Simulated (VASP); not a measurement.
A run of VASP 6.6.1:

INCAR

```
ALGO     = Normal         # electronic algorithm
EDIFF    = 1E-6           # SCF threshold, eV
ENCUT    = 520            # plane-wave cutoff, eV
GGA      = PE             # functional
ISIF     = 2              # what is computed and relaxed
ISMEAR   = 0              # smearing method
ISPIN    = 2              # spin polarisation
LASPH    = T              # aspherical terms in the spheres
LCHARG   = F              # write CHGCAR
LORBIT   = 11             # projections on sites
LREAL    = Auto         
LUSENCCL = F            
LWAVE    = F              # write WAVECAR
MAGMOM   = 0.2 0 0 0 0 0 0 0 0 0 0 0 0 0 0 0 0 0 0.2 0 0 0 0 0 0 0 0 0.2 0 0.2 0 0 0.2 0 0 0 # initial moments
NBANDS   = 190            # bands
NELM     = 150            # most SCF steps
PREC     = Accurate       # precision mode
SIGMA    = 0.02           # smearing width, eV
```

KPOINTS

```
Automatic mesh
0
Gamma
  2 2 2
  0.5 0.5 0.5
```

Contents of POSCAR:

```
Zn17GaO18
1.0
   -0.0000000001     -5.6800656690     -5.2931776513
   -4.9190811645      2.8400328345     -5.2931776513
    4.9190811645      2.8400328344     -5.2931776513
Ga Zn O
1 17 18
Direct
    0.3889086148      0.0555752815      0.0555752815
    0.0523303565      0.3894983391      0.0560312199
    0.3893645532      0.7189970231      0.3894983391
    0.3893645532      0.3894983391      0.7189970231
    0.0523303565      0.0560312199      0.3894983391
    0.7228316724      0.7189970231      0.0560312199
    0.7223181404      0.3889848070      0.3889848070
    0.0540205320      0.7206871986      0.7206871986
    0.7228316724      0.0560312199      0.7189970231
    0.4458079082      0.4452772158      0.1124745748
    0.1098306439      0.7764973106      0.1131792637
    0.4458079082      0.1124745748      0.4452772158
    0.4465125971      0.7764973106      0.7764973106
    0.1101383491      0.4440809236      0.4440809236
    0.7786105492      0.1124745748      0.1124745748
    0.7774142569      0.7768050158      0.4440809236
    0.1098306439      0.1131792637      0.7764973106
    0.7774142569      0.4440809236      0.7768050158
    0.2689805354      0.9356472021      0.9356472021
    0.9286312766      0.2619033732      0.9292051227
    0.2625384560      0.5952979432      0.2619033732
    0.2625384560      0.2619033732      0.5952979432
    0.9286312766      0.9292051227      0.2619033732
    0.5952367065      0.5952979432      0.9292051227
    0.5955065603      0.2621732269      0.2621732269
    0.9285288507      0.5951955174      0.5951955174
    0.5952367065      0.9292051227      0.5952979432
    0.3212217215      0.3052695921      0.9878883882
    0.9857289255      0.6523955922      0.9844217708
    0.3212217215      0.9878883882      0.3052695921
    0.3177551042      0.6523955922      0.6523955922
    0.9848373593      0.3174401306      0.3174401306
    0.6386029254      0.9878883882      0.9878883882
    0.6507734639      0.6515040259      0.3174401306
    0.9857289255      0.9844217708      0.6523955922
    0.6507734639      0.3174401306      0.6515040259
```

Potentials or basis: VASP PAW PBE potentials, release 64 (Ga_d, Zn, O).

Command:

```console
$ cat potpaw_PBE.64/Ga_d/POTCAR potpaw_PBE.64/Zn/POTCAR potpaw_PBE.64/O/POTCAR > POTCAR
$ mpirun -np 1 vasp_std > vasp.out
```

Hardware: 1 × NVIDIA H100 80GB with 1 thread of AMD EPYC 7R13 Processor (Zen 3), on a shared host.

How long does it take, and how much memory?

It took 3.2 min on 1 × NVIDIA H100 80GB with 1 thread of AMD EPYC 7R13 Processor (Zen 3), with other jobs on the host, peak memory 1.6 GiB. Counts: scf iterations 17, k points 2.
